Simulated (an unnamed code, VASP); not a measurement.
## One calculation of C, two programs

```
C
1.0
     0.01989    1.77007    1.77007
     1.77007    0.01989    1.77007
     1.77007    1.77007    0.01989
C
2
Direct
  0.00019 0.00019 0.00019
  0.24981 0.24981 0.24981
```

Change from the starting cell: strained cell.

Alike in both runs: functional PBEsol; k mesh 9 × 9 × 9; occupations gaussian, width 0.02 eV; no spin polarisation.

The unnamed code relaxed the structure, and its values are those at the end. VASP's run is a single point on that final structure, the one shown.

```csv
,VASP,unnamed code
version,VASP 6.6.1,unnamed code
potentials or method,"VASP PAW PBE potentials, release 64 (C)","scalar-relativistic, plane waves, PAW"
plane-wave cutoff (eV),600,600
valence electrons in the cell,8,8
```

VASP gave:

| Item | Value |
| --- | --- |
| gap on the k mesh at the Fermi level (eV) | 4.09 |
| least direct gap on the mesh (eV) | 5.28 |
| pressure (GPa) | 14.2 |

Question: Estimate the unnamed code's values.

Answer: gap on the k mesh at the Fermi level (eV): 4.10; least direct gap on the mesh (eV): 5.29; pressure (GPa): 13.6.

VASP's potentials were made for PBE, not for PBEsol, and the unnamed code warns of the same on its side. With one functional, cell and mesh, what is left measures potentials, basis and numerics. The unnamed code's warnings: stress scf threshold loose.

Time and hardware:

|  | unnamed code | VASP |
| --- | --- | --- |
| wall time | 0.45 s | not given |
| run on | 4 threads | 1 core |
| processor | Intel Xeon 6975P-C (Granite Rapids) | Intel Xeon 8259CL |
| launch command | `dft run input.yaml --threads 4 --pin off --max-ram 10240MiB --backend cpu --events-out ev --progress --plain --runs-dir out` | `mpirun -np 1 vasp_std > vasp.out` |

Each run was timed once on a host shared with other jobs, which can slow it. The unnamed code's time covers its whole relaxation, of 2 steps. The unnamed code was a development build.
